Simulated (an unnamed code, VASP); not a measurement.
**K3Pb in VASP and in the unnamed code**

```
K Pb
1.0
     0.00000    4.52151    4.52151
     4.52151    0.00000    4.52151
     4.52151    4.52151    0.00000
K Pb
3 1
Direct
  0.25000 0.25000 0.25000
  0.50000 0.50000 0.50000
  0.75000 0.75000 0.75000
  0.00000 0.00000 0.00000
```

Alike in both runs: task relaxation of cell and atoms; functional PBE; k mesh 10 × 10 × 10; occupations gaussian, width 0.1 eV; no spin polarisation.

|  | VASP | unnamed code |
| --- | --- | --- |
| version | VASP 6.6.1 | unnamed code |
| potentials or method | VASP PAW PBE potentials, release 64 (K_sv, Pb_d) | scalar-relativistic, plane waves, PAW |
| plane-wave cutoff (eV) | 600 | 420 |
| valence electrons in the cell | 41 | 41 |

```tsv
	VASP	unnamed code	unnamed code less VASP
gap on the k mesh at the Fermi level, each at its own relaxed structure (eV)	none	none	-
relaxed volume (Å³/atom)	46.37	46.22	-0.149
relaxed length of the cell vector where the two differ most in proportion (Å)	6.401	6.394	-0.0069
```

A gap of «none» marks a metal or a gap that the smearing closes.

Neither program's run includes spin-orbit coupling.

How long it took:

- unnamed code: 10 s of wall time on 1 thread of an AMD EPYC 9R45 (Zen 5), started by `dft run input.yaml --threads 1 --pin off --max-ram 2048MiB --backend cpu --events-out ev --progress --plain --runs-dir out`.

Each run was timed once on a host shared with other jobs, which can slow it. The unnamed code's time covers its whole relaxation, of 2 steps. The unnamed code was a development build.
